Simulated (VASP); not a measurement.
Set up this calculation in VASP 6.6.1, as the native input.

```yaml
Task: single point
Functional: PBE
Potentials_or_basis: VASP PAW PBE potentials, release 64 (K_sv, Cl)
Cutoff: 500 eV
k_mesh: 5 × 5 × 5
Occupations: gaussian, width 0.01 eV
Spin: no spin polarisation
Dipole_correction: no
Further_INCAR_settings: ALGO = Normal; EDIFF = 1e-06; NBANDS = 15
```

The structure of KCl lies in POSCAR:

```
KCl
1.0
    0.0000000000      3.1464700000      3.1464700000
    3.1464700000      0.0000000000      3.1464700000
    3.1464700000      3.1464700000      0.0000000000
K Cl
1 1
Direct
    0.0000000000      0.0000000000      0.0000000000
    0.5000000000      0.5000000000      0.5000000000
```

These files were run (other wordings do the same):

INCAR

```
PREC     = Accurate       # precision mode
ENCUT    = 500            # plane-wave cutoff, eV
EDIFF    = 1E-6           # SCF threshold, eV
ISMEAR   = 0              # smearing method
SIGMA    = 0.01           # smearing width, eV
LREAL    = F              # projectors in reciprocal space
LASPH    = T              # aspherical terms in the spheres
NELM     = 120            # most SCF steps
ALGO     = Normal         # electronic algorithm
ISIF     = 2              # what is computed and relaxed
LWAVE    = F              # write WAVECAR
LCHARG   = F              # write CHGCAR
GGA      = PE             # functional
NBANDS   = 15             # bands
GGA_COMPAT= F
```

KPOINTS

```
regular mesh
0
Gamma
  5 5 5
```

Potentials or basis: VASP PAW PBE potentials, release 64 (K_sv, Cl).

The run is started by

```sh
$ cat potpaw_PBE.64/K_sv/POTCAR potpaw_PBE.64/Cl/POTCAR > POTCAR
$ mpirun -np 1 vasp_std > vasp.out
```

Results of the run:

```
Pressure               : 0.8 GPa
Band gap on the k mesh : 5.19 eV
```

It took 14 s on 1 thread of Intel(R) Xeon(R) Platinum 8259CL CPU @ 2.50GHz (Skylake/Cascade Lake) (shared host), peak memory 0.16 GiB.
